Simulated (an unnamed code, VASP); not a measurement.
# Ga: VASP beside the unnamed code

File INCAR:

```
SYSTEM = Ga
ALGO = Fast
EDIFF = 1E-6
ENCUT = 520
GGA = PS
ISIF = 2
ISMEAR = 0
LASPH = .TRUE.
LCHARG = .TRUE.
LELF = .TRUE.
LREAL = .FALSE.
LVHAR = .TRUE.
LWAVE = .FALSE.
NBANDS = 20
NELM = 100
PREC = Accurate
SIGMA = 0.15
```

KPOINTS

```
k-points
0
G
  18 18 16
  0 0 0
```

The input POSCAR:

```
Ga
1.0
    1.4500000000     -4.0650000000      0.0108750000
    1.4500000000      4.0650000000      0.0108750000
    0.0237750000      0.0000000000      3.1700000000
Ga
2
Direct
    0.8670000000      0.1330000000      0.2500000000
    0.1330000000      0.8670000000      0.7500000000
```

Input for the unnamed code:

```yaml
crystal:
  lattice:
    - [1.45, -4.065, 0.010875]
    - [1.45, 4.065, 0.010875]
    - [0.023775, 0.0, 3.17]
  atoms:
    - { symbol: Ga, position: [0.867, 0.133, 0.25] }
    - { symbol: Ga, position: [0.133, 0.867, 0.75] }
basis:
  ecutwfc: 420
kpoints:
  mp_grid: { grid: [18, 18, 16] }
hamiltonian:
  xc: pbesol
scf:
  occupations: { method: gaussian, width: 0.15 }
output:
  forces: true
  stress: true
  eigenvalues: true
  write_density: true
  write_potential: true
  elf: true
  volumetric_format: npy
```

Change from the starting cell: strain +0.0150 x Voigt [0, 0, 0, 0, 1, 0], atoms carried along.

Alike in both runs: task single point; functional PBEsol; k mesh 18 × 18 × 16; occupations gaussian, width 0.15 eV; no spin polarisation.

```csv
,VASP,unnamed code
version,VASP 6.6.1,unnamed code
potentials or method,"VASP PAW PBE potentials, release 64 (Ga_d)","scalar-relativistic, plane waves, PAW"
plane-wave cutoff (eV),520,420
valence electrons in the cell,26,26
```

|  | VASP | unnamed code | unnamed code less VASP |
| --- | --- | --- | --- |
| gap on the k mesh at the Fermi level (eV) | none | none | - |
| pressure (GPa) | -1.9 | -1.9 | -0.01 |
| traceless stress, the component that is largest in VASP (GPa) | -1.96 | -1.96 | +0.001 |
| rms of the force components (eV/Å) | 0.115 | 0.114 | -0.0001 |

VASP's potentials were made for PBE, not for PBEsol. Atom by atom the forces differ by 0.000 eV/Å (rms over components). A gap of «none» marks a metal or a gap that the smearing closes. With one functional, cell and mesh, what is left measures potentials, basis and numerics.

Run times:

|  | VASP | unnamed code |
| --- | --- | --- |
| wall time | not given | 70 s |
| run on | 1 core | 1 thread |
| processor | Intel Xeon Platinum 8259CL (Skylake/Cascade Lake) | Arm Neoverse V1 |
| launch command | `mpirun -np 1 vasp_std > vasp.out` | `dft run input.yaml --threads 1 --pin off --max-ram 2560MiB --backend cpu --events-out ev --progress --plain --runs-dir out` |

Each run was timed once on a shared host, so it is rough. A run may also have computed things that aren't shown. The unnamed code was a development build. These times show the scale of the cost.
